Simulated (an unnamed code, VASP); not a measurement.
## Two plane-wave programs on YGaS3

```
Y Ga S
1.0
     4.69001    0.00000    0.00000
     0.00000    4.69001    0.00000
     0.00000    0.00000    4.69001
Y Ga S
1 1 3
Direct
  0.00000 0.00000 0.00000
  0.50000 0.50000 0.50000
  0.50000 0.50000 0.00000
  0.50000 0.00000 0.50000
  0.00000 0.50000 0.50000
```

Alike in both runs: task single point; functional PBE; k mesh 4 × 4 × 4; occupations gaussian, width 0.05 eV; no spin polarisation.

|  | VASP | unnamed code |
| --- | --- | --- |
| version | VASP 6.6.1 | unnamed code |
| potentials or method | VASP PAW PBE potentials, release 64 (Y_sv, Ga_d, S) | scalar-relativistic, plane waves, PAW |
| plane-wave cutoff (eV) | 500 | 420 |
| valence electrons in the cell | 42 | 42 |

```tsv
	VASP	unnamed code	unnamed code less VASP
gap on the k mesh at the Fermi level (eV)	none	none	-
pressure (GPa)	0.2	0.1	-0.03
```

A gap of «none» marks a metal or a gap that the smearing closes.

Time and hardware:

|  | VASP | unnamed code |
| --- | --- | --- |
| wall time | not given | 3.9 s |
| run on | 1 core | 1 thread |
| processor | Intel Xeon 8259CL | not recorded |
| launch command | `mpirun -np 1 vasp_std > vasp.out` | `dft run input.yaml --threads 1 --pin off --max-ram 1228MiB --backend cpu --events-out ev --progress --plain --runs-dir out` |

Each time is that of a single run on a host shared with other jobs, which can slow it. A run may also have computed things that aren't shown. The unnamed code was a development build.
